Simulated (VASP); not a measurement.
Input of a VASP 6.6.1 run:

Contents of INCAR:

```
SYSTEM = ScB4
PREC     = Accurate       ! precision mode
ENCUT    = 520            ! plane-wave cutoff, eV
EDIFF    = 1E-6           ! SCF threshold, eV
ISMEAR   = 0              ! smearing method
SIGMA    = 0.1            ! smearing width, eV
LREAL    = .False.        ! projectors in reciprocal space
LASPH    = .True.         ! aspherical terms in the spheres
NELM     = 60             ! most SCF steps
ALGO     = Normal         ! electronic algorithm
ISIF     = 2              ! what is computed and relaxed
LWAVE    = .False.        ! write WAVECAR
LCHARG   = .False.        ! write CHGCAR
LDIPOL   = .True.       
IDIPOL   = 3            
DIPOL    = 0.5 0.5 0.500
GGA      = PE             ! functional
NBANDS   = 20             ! bands
```

Contents of KPOINTS:

```
Automatic mesh
0
Gamma
  6 6 1
  0 0 0
```

File POSCAR:

```
ScB4
1.0
    3.1254098400      0.0000000000      0.0000000000
   -1.5627049200      2.7066843200      0.0000000000
    0.0000000000      0.0000000000     18.0000000000
Sc B
1 4
Direct
    0.0000000000      0.0000000000      0.5000000000
    0.3333333300      0.6666666700      0.4103825100
    0.6666666700      0.3333333300      0.4103825100
    0.3333333300      0.6666666700      0.5896174900
    0.6666666700      0.3333333300      0.5896174900
```

Potentials or basis: VASP PAW PBE potentials, release 64 (Sc_sv, B).

Command:

```console
$ cat potpaw_PBE.64/Sc_sv/POTCAR potpaw_PBE.64/B/POTCAR > POTCAR
$ mpirun -np 1 vasp_std > vasp.out
```

Question: What does it give for the largest force?

Answer: 0.231 eV/Å.

Forces on the atoms (eV/Å):
```
Sc   0.000  0.000  0.000
B    0.000  0.000 -0.231
B    0.000  0.000 -0.231
B    0.000  0.000  0.231
B    0.000  0.000  0.231
```

Caveat: the k points lie up to 0.39 Å⁻¹ apart.

Time and hardware: the PBE single point behind this (5 atoms in its input) needed 60 s (wall time) on one MPI rank of AMD EPYC 7R13. The host was shared with other jobs.
